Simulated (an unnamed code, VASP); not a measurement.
Cd3O: VASP beside the unnamed code

```
Cd O
1.0
     3.36403    0.00000    0.00000
    -1.68201    2.91333    0.00000
     0.00000    0.00000   15.07100
Cd O
6 2
Direct
  0.00000 0.00000 0.00000
  0.33333 0.66667 0.18652
  0.66667 0.33333 0.81348
  0.00000 0.00000 0.50000
  0.66667 0.33333 0.34540
  0.33333 0.66667 0.65460
  0.66667 0.33333 0.09207
  0.33333 0.66667 0.90793
```

Alike in both runs: task single point; functional PBE; k mesh 6 × 6 × 1; occupations gaussian, width 0.1 eV; collinear spin.

|  | VASP | unnamed code |
| --- | --- | --- |
| version | VASP 6.6.1 | unnamed code |
| potentials or method | VASP PAW PBE potentials, release 64 (Cd, O) | scalar-relativistic, plane waves, PAW |
| plane-wave cutoff (eV) | 600 | 420 |
| valence electrons in the cell | 84 | 132 |

VASP gave:

```
gap on the k mesh at the Fermi level (eV) : none
pressure (GPa)                            : 0.3
rms of the force components (eV/Å)        : 0.020
net moment per atom (μB)                  : 0.00
```

Problem. Which values does the unnamed code return?

Solution. gap on the k mesh at the Fermi level (eV): none; pressure (GPa): -0.2; rms of the force components (eV/Å): 0.013; net moment per atom (μB): 0.00.

Atom by atom the forces differ by 0.015 eV/Å (rms over components). A gap of «none» marks a metal or a gap that the smearing closes. The functional is the same, so the differences come from potentials, cutoffs and numerics. VASP's potentials hold 84 valence electrons a cell and the unnamed code's 132, so a difference there can come from the potentials and not from the codes. The unnamed code's warnings: seeded moment not kept.

The k mesh is coarse, so the values compare programs but aren't converged.

How long it took:

|  | VASP | unnamed code |
| --- | --- | --- |
| wall time | not given | 6.9 s |
| run on | 1 core | 1 thread |
| processor | virtual AMD Turin | AMD EPYC 9R45 (Zen 5) |
| launch command | `mpirun -np 1 vasp_std > vasp.out` | `dft run input.yaml --threads 1 --pin off --max-ram 2560MiB --backend cpu --events-out ev --progress --plain --runs-dir out` |

Each run was timed once on a shared host, so it is rough. A time includes anything else that the run computed. The unnamed code was a development build. These times show the scale of the cost.
